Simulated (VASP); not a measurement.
# Mg (P6_3/mmc) in VASP: a series of runs

Runs on Mg. Level: PBEsol. Tasks: electric field gradients.

Everything below comes from runs of VASP 6.6.1. Logs are shortened: lines on timing, memory, paths and dates and some standing lists are left out, and cuts for length are marked.

## Step 1: The cell of the first run

Symmetry: P6_3/mmc, No. 194, hexagonal system. The conventional cell has a = 3.209 Å, b = 3.209 Å, c = 5.367 Å, α = 90.00°, β = 90.00°, γ = 120.00°. Within 4.2 Å of Mg (site symmetry -6m2) lie 12 Mg at 3.21 to 3.26 Å.

## Step 2: Electric field gradients, PBEsol (zz strain of +3 %)

INCAR

```
SYSTEM = Mg
PREC = Accurate
ENCUT = 520
EDIFF = 1E-8
ISMEAR = -1
SIGMA = 0.08
LREAL = .FALSE.
LASPH = .TRUE.
NELM = 120
ALGO = Normal
ISIF = 2
LWAVE = .FALSE.
LCHARG = .FALSE.
GGA = PS
LEFG = .TRUE.
NBANDS = 9
GGA_COMPAT = .FALSE.
```

KPOINTS

```
Automatic mesh
0
G
  12 12 7
  0 0 0
```

POSCAR

```
Mg
1.0
    3.2092715325      0.0000000000      0.0000000000
   -1.6046357662      2.7793106748      0.0000000000
    0.0000000000      0.0000000000      5.3666399000
Mg
2
Direct
    0.3333333333      0.6666666667      0.2500000000
    0.6666666667      0.3333333333      0.7500000000
```

Potentials or basis: VASP PAW PBE potentials, release 64 (Mg).

On the command line:

```bash
> cat potpaw_PBE.64/Mg/POTCAR > POTCAR
> mpirun -np 1 vasp_std > vasp.out
```

OUTCAR:

```text
SYSTEM = Mg
   PREC = Accurate
   ENCUT = 520
   EDIFF = 1E-8
   ISMEAR = -1
   LREAL = .FALSE.
   LASPH = .TRUE.
   NELM = 120
   ISIF = 2
   GGA = PS

 ion  position               nearest neighbor table
   1  0.333  0.667  0.250-   2 3.26   2 3.26   2 3.26   2 3.26   2 3.26   2 3.26
   2  0.667  0.333  0.750-   1 3.26   1 3.26   1 3.26   1 3.26   1 3.26   1 3.26

  LATTYP: Found a hexagonal cell.
 ALAT       =     3.2092715325
 C/A-ratio  =     1.6722299268

  Lattice vectors:

 A1 = (   3.2092715325,   0.0000000000,   0.0000000000)
 A2 = (  -1.6046357662,   2.7793106748,   0.0000000000)
 A3 = (   0.0000000000,   0.0000000000,   5.3666399000)

Analysis of symmetry for initial positions (statically):
=====================================================================
 Subroutine PRICEL returns:
 Original cell was already a primitive cell.

 Routine SETGRP: Setting up the symmetry group for a
 hexagonal supercell.

 Subroutine GETGRP returns: Found 24 space group operations
 (whereof 12 operations were pure point group operations)
 out of a pool of 24 trial point group operations.

The static configuration has the point symmetry D_3d.
 The point group associated with its full space group is D_6h.

Analysis of symmetry for dynamics (positions and initial velocities):
=====================================================================
 Subroutine PRICEL returns:
 Original cell was already a primitive cell.

 Routine SETGRP: Setting up the symmetry group for a
 hexagonal supercell.

 Subroutine GETGRP returns: Found 24 space group operations
 (whereof 12 operations were pure point group operations)
 out of a pool of 24 trial point group operations.

The dynamic configuration has the point symmetry D_3d.
 The point group associated with its full space group is D_6h.

 Subroutine INISYM returns: Found 24 space group operations
 (whereof 12 operations are pure point group operations),
 and found     1 'primitive' translations

----------------------------------------------------------------------------------------

                                     Primitive cell

  volume of cell :      47.8681

  direct lattice vectors                    reciprocal lattice vectors
     3.209271532  0.000000000  0.000000000     0.311597193  0.179900723  0.000000000
    -1.604635766  2.779310675  0.000000000     0.000000000  0.359801446  0.000000000
     0.000000000  0.000000000  5.366639900     0.000000000  0.000000000  0.186336333

  length of vectors
     3.209271532  3.209271532  5.366639900     0.359801446  0.359801446  0.186336333

  position of ions in fractional coordinates (direct lattice)
     0.333333333  0.666666667  0.250000000
     0.666666667  0.333333333  0.750000000

  ion indices of the primitive-cell ions
   primitive index   ion index
                 1           1
                 2           2

----------------------------------------------------------------------------------------

 KPOINTS: Automatic mesh

Automatic generation of k-mesh.
 Grid dimensions read from file:
 generate k-points for:   12   12    7

 Generating k-lattice:

  Cartesian coordinates                     Fractional coordinates (reciprocal lattice)
     0.025966433  0.014991727  0.000000000     0.083333333 -0.000000000  0.000000000
     0.000000000  0.029983454  0.000000000     0.000000000  0.083333333  0.000000000
     0.000000000  0.000000000  0.026619476     0.000000000  0.000000000  0.142857143

  Length of vectors
     0.029983454  0.029983454  0.026619476

  Shift w.r.t. Gamma in fractional coordinates (k-lattice)
     0.000000000  0.000000000  0.000000000

 Subroutine IBZKPT returns following result:
 ===========================================

 Found     76 irreducible k-points:

 Following reciprocal coordinates:
            Coordinates               Weight
  0.000000  0.000000  0.000000      1.000000
  0.083333 -0.000000  0.000000      6.000000
  0.166667 -0.000000  0.000000      6.000000
  0.250000 -0.000000  0.000000      6.000000
  0.333333 -0.000000  0.000000      6.000000
  0.416667  0.000000  0.000000      6.000000
[... 16 lines left out ...]
  0.250000 -0.000000  0.142857     12.000000
  0.333333 -0.000000  0.142857     12.000000
 [... further k-points ...]
   k-points           NKPTS =     76   k-points in BZ     NKDIM =     76   number of bands    NBANDS=      9
   number of dos      NEDOS =    301   number of ions     NIONS =      2
   total plane-waves  NPLWV =  23040
   dimension x,y,z NGX =    24 NGY =   24 NGZ =   40
   dimension x,y,z NGXF=    48 NGYF=   48 NGZF=   80
   ions per type =               2
   NGX,Y,Z   is equivalent  to a cutoff of  12.43, 12.43, 12.39 a.u.
   NGXF,Y,Z  is equivalent  to a cutoff of  24.86, 24.86, 24.78 a.u.
 SYSTEM =  Mg
   PREC   = accura    normal or accurate (medium, high low for compatibility)
   ISTART =      0    job   : 0-new  1-cont  2-samecut
   ICHARG =      2    charge: 1-file 2-atom 10-const
   ISPIN  =      1    spin polarized calculation?
   LNONCOLLINEAR =      F non collinear calculations
   LSORBIT =      F    spin-orbit coupling
   LASPH  =      T    aspherical Exc in radial PAW
   ENCUT  =  520.0 eV  38.22 Ry    6.18 a.u.   5.97  5.97  9.98*2*pi/ulx,y,z
   NELM   =    120;   NELMIN=  2; NELMDL= -5     # of ELM steps
   EDIFF  = 0.1E-07   stopping-criterion for ELM
   LREAL  =      F    real-space projection
   EDIFFG = 0.1E-06   stopping-criterion for IOM
   NSW    =      0    number of steps for IOM
   IBRION =     -1    ionic relax: 0-MD 1-quasi-New 2-CG
   NFREE  =      0    steps in history (QN), initial steepest desc. (CG)
   ISIF   =      2    stress and relaxation
   ISYM   =      2    0-nonsym 1-usesym 2-fastsym
   POTIM  = 0.5000    time-step for ionic-motion
   TEBEG  =    0.0;   TEEND  =   0.0 temperature during run
   PSTRESS=    0.0 pullay stress
   NELECT =       4.0000    total number of electrons
   NUPDOWN=      -1.0000    fix difference up-down
   EMIN   =  10.00;   EMAX   =-10.00  energy-range for DOS
   EFERMI =   0.00;   METHOD = LEGACY
   ISMEAR =    -1;   SIGMA  =   0.08  broadening in eV -4-tet -1-fermi 0-gaus
   EFERMI_NEDOS =   21; number of points for ismear=-14 and -15
   IALGO  =     38    algorithm
   IMIX   =      4    mixing-type and parameters
     AMIX     =   0.40;   BMIX     =  1.00
     AMIX_MAG =   1.60;   BMIX_MAG =  1.00
  volume/ion in A,a.u.               =      23.93       161.51
  Fermi-wavevector in a.u.,A,eV,Ry     =   0.715725  1.352524  6.969750  0.512262
  Thomas-Fermi vector in A             =   1.803960
   LORBIT       =      0    0 simple, 1 ext, 2 COOP (PROOUT), +10 PAW based schemes
   GGA     = PS    functional components
   LHFCALC =     F    Hartree Fock is set to
   AEXX    =    0.0000 exact exchange contribution
   IVDW    =     0    specifies the selected vdW correction
   LEPSILON=     F    determine dielectric tensor
   LRPA    =     F    only Hartree local field effects (RPA)
 non-spin polarized calculation
  energy-cutoff  :      520.00
  volume of cell :       47.87
 maximum number of plane-waves:      1308
 NGX is ok and might be reduce to    24

 number of electron       4.0000000 magnetization

 Free energy of the ion-electron system (eV)
  ---------------------------------------------------
  ext. energy  EPLUGINS =         0.00000000
  ---------------------------------------------------
  free energy    TOTEN  =        -3.42784637 eV

  energy without entropy =       -3.40648097  energy(sigma->0) =       -3.41716367

 E-fermi :   2.3640     XC(G=0):  -8.4040

 val. band max:        2.3361775417   @ k =   0.4167   0.0833   0.4286
 cond. band min:       2.3743161757   @ k =   0.3333   0.1667   0.0000
 fundamental gap:      0.0381386340
 Fermi energy:         2.3640390978

 k-point     1 :       0.0000    0.0000    0.0000
  band No.  band energies     occupation
      1      -4.3717      2.00000
      2       0.6223      2.00000
      3       0.8720      2.00000
      4      13.3715      0.00000
      5      13.3715      0.00000
      6      13.4772      0.00000
      7      13.4772      0.00000
      8      13.7219      0.00000
      9      15.6168      0.00000
[... 265 lines left out ...]
 k-point    24 :       0.3333   -0.0000    0.1429
  band No.  band energies     occupation
      1      -2.1207      2.00000
      2       1.4527      1.99998
      3       3.8362      0.00000
      4       4.6698      0.00000
      5       7.5407      0.00000
      6       9.8655      0.00000
      7       9.8680      0.00000
      8      11.4825      0.00000
      9      13.0425      0.00000

 [... further k-points ...]

------------------------ aborting loop because EDIFF is reached ----------------------------------------

  FORCE on cell =-STRESS in cart. coord.  units (eV):
  Direction    XX          YY          ZZ          XY          YZ          ZX
  --------------------------------------------------------------------------------------
  -------------------------------------------------------------------------------------
  Total       -0.4100706     -0.4100706     -1.0058930     -0.0000000      0.0000000      0.0000000
  in kB      -13.7253414    -13.7253414    -33.6679267     -0.0000000      0.0000000      0.0000000
  external PRESSURE =     -20.3728698 kB  Pullay stress =       0.0000000 kB

 VOLUME and BASIS-vectors are now :
 -----------------------------------------------------------------------------
  energy-cutoff  :      520.00
  volume of cell :       47.87
      direct lattice vectors                 reciprocal lattice vectors
     3.209271532  0.000000000  0.000000000     0.311597193  0.179900723  0.000000000
    -1.604635766  2.779310675  0.000000000     0.000000000  0.359801446  0.000000000
     0.000000000  0.000000000  5.366639900     0.000000000  0.000000000  0.186336333

 POSITION                                       TOTAL-FORCE (eV/Angst)
 -----------------------------------------------------------------------------------
     -0.00000      1.85287      1.34166        -0.000000     -0.000000      0.000000
      1.60464      0.92644      4.02498         0.000000      0.000000      0.000000
 -----------------------------------------------------------------------------------
    total drift:                                0.000000     -0.000000      0.000000

  FREE ENERGIE OF THE ION-ELECTRON SYSTEM (eV)
  ---------------------------------------------------
  free  energy   TOTEN  =        -3.4278463722 eV

  energy  without entropy=       -3.4064809729  energy(sigma->0) =       -3.41716367

 Electric field gradients (V/A^2)
---------------------------------------------------------------------
 ion       V_xx      V_yy      V_zz      V_xy      V_xz      V_yz
---------------------------------------------------------------------
   1      -1.178    -1.178     2.357    -0.000    -0.000     0.000
   2      -1.178    -1.178     2.357    -0.000     0.000    -0.000
---------------------------------------------------------------------

 Electric field gradients after diagonalization (V/A^2)
 (convention: |V_zz| > |V_xx| > |V_yy|)
----------------------------------------------------------------------
 ion       V_xx      V_yy      V_zz     asymmetry (V_yy - V_xx)/ V_zz
----------------------------------------------------------------------
   1      -1.178    -1.178     2.357       0.000
   2      -1.178    -1.178     2.357       0.000
----------------------------------------------------------------------

           NMR quadrupolar parameters

 Cq : quadrupolar parameter    Cq=e*Q*V_zz/h
 eta: asymmetry parameters     (V_yy - V_xx)/ V_zz
 Q  : nuclear electric quadrupole moment in mb (millibarn)
----------------------------------------------------------------------
 ion       Cq(MHz)       eta       Q (mb)
----------------------------------------------------------------------
   1       0.006       0.000       1.000
   2       0.006       0.000       1.000
----------------------------------------------------------------------
```

Wall time 31 s (1 thread of Intel Xeon 8259CL, shared host); peak memory 0.17 GiB.

What came out:

```
Free energy                             : -3.4278 eV
Pressure                                : -2.0 GPa
Band gap on the k mesh                  : zero (bands 2 and 3 overlap by 2.55 eV)
Largest electric field gradient by atom : Mg +2.4 V/Å²
```

Electric field gradients, principal values (V/Å²):
```
atom   least  middle  greatest (by size)
1 Mg  -1.178  -1.178               2.357
2 Mg  -1.178  -1.178               2.357
```

Caveat: the cell differs from its parent crystal (zz strain of +3 %); without QUAD_EFG the Cq values of the log hold for a quadrupole moment of 1 mb, not for the nuclei; the PAW data sets were made with another functional, which shifts forces and pressure a little.

(Continued in part 2 of 3.)

The gap in the log of VASP goes by the Fermi energy; the results here count the filled bands.